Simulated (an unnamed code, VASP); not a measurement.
## MgI2: VASP beside the unnamed code

Contents of POSCAR:

```
MgI2
1.0
    4.0860535019      0.0000000000      0.0000000000
   -2.0430267510      3.5386261339      0.0000000000
    0.0000000000      0.0000000000     30.9076676032
Mg I
1 2
Direct
    0.3333333333      0.6666666667      0.2911898793
    0.6666666667      0.3333333333      0.3507495992
    0.6666666667      0.3333333333      0.2316301595
```

Contents of INCAR.step1:

```
  PREC = Accurate
  ENCUT = 520
  ISMEAR = 0
  SIGMA = 0.01
  LREAL = F
  LASPH = T
  NELM = 100
  LDIPOL = T
  IDIPOL = 3
  DIPOL = 0.5 0.5 0.291
  NBANDS = 15
  GGA = PE
  ALGO = Normal
  EDIFF = 1E-4
  LWAVE = T
  LCHARG = F
```

INCAR.step2

```
  PREC = Accurate
  ENCUT = 520
  EDIFF = 1E-6
  ISMEAR = 0
  SIGMA = 0.01
  LREAL = F
  LASPH = T
  NELM = 100
  ALGO = Normal
  ISIF = 2
  LWAVE = F
  LCHARG = T
  LDIPOL = T
  IDIPOL = 3
  DIPOL = 0.5 0.5 0.291
  METAGGA = R2SCAN
  LMIXTAU = T
  LELF = T
  LVHAR = T
  LVACPOTAV = T
  NBANDS = 15
  ISTART = 1
```

Contents of KPOINTS:

```
Automatic mesh
0
Gamma
  12 12 1
```

Input for the unnamed code:

```yaml
crystal:
  lattice:
    - [4.0860535019, 0.0, 0.0]
    - [-2.043026751, 3.5386261339, 0.0]
    - [0.0, 0.0, 30.9076676032]
  atoms:
    - { symbol: Mg, position: [0.3333333333, 0.6666666667, 0.2911898793] }
    - { symbol: I, position: [0.6666666667, 0.3333333333, 0.3507495992] }
    - { symbol: I, position: [0.6666666667, 0.3333333333, 0.2316301595] }
  periodic: [true, true, false]
kpoints:
  mp_grid: { grid: [12, 12, 1] }
  band_path:
    path:
      - [0.0, 0.0, 0.0]
      - [0.5, 0.0, 0.0]
      - [0.3333333333, 0.3333333333, 0.0]
      - [0.0, 0.5, 0.0]
    npoints: 1
hamiltonian:
  xc: r2scan
scf:
  occupations: { method: fixed }
  n_extra_bands: 4
output:
  forces: true
  stress: true
  eigenvalues: true
```

Alike in both runs: task single point; functional r2SCAN; k mesh 12 × 12 × 1; no spin polarisation.

```csv
,VASP,unnamed code
version,VASP 6.6.1,unnamed code
potentials or method,"VASP PAW PBE potentials, release 64 (Mg, I)","plane waves, PAW"
plane-wave cutoff (eV),520,500
occupations,"gaussian, width 0.01 eV",fixed
valence electrons in the cell,16,44
```

VASP gave:

| Property | Result |
| --- | --- |
| gap on the k mesh at the Fermi level (eV) | 3.53 |
| rms of the force components (eV/Å) | 0.008 |

Task: Estimate the unnamed code's values.

Result: gap on the k mesh at the Fermi level (eV): 3.56; rms of the force components (eV/Å): 0.000.

VASP's potentials were made for PBE, not for r2SCAN. Atom by atom the forces differ by 0.008 eV/Å (rms over components). VASP's potentials hold 16 valence electrons a cell and the unnamed code's 44, so a difference there can come from the potentials and not from the codes.

Neither program's run includes spin-orbit coupling.

How long it took:

- unnamed code: 36 s of wall time on 2 threads of an Arm Neoverse V1, started by `dft run input.yaml --threads 2 --pin off --max-ram 2764MiB --backend cpu --events-out ev --progress --plain --runs-dir out`.

Each run was timed once on a shared host, so it is rough. A time includes anything else that the run computed. The unnamed code was a development build.
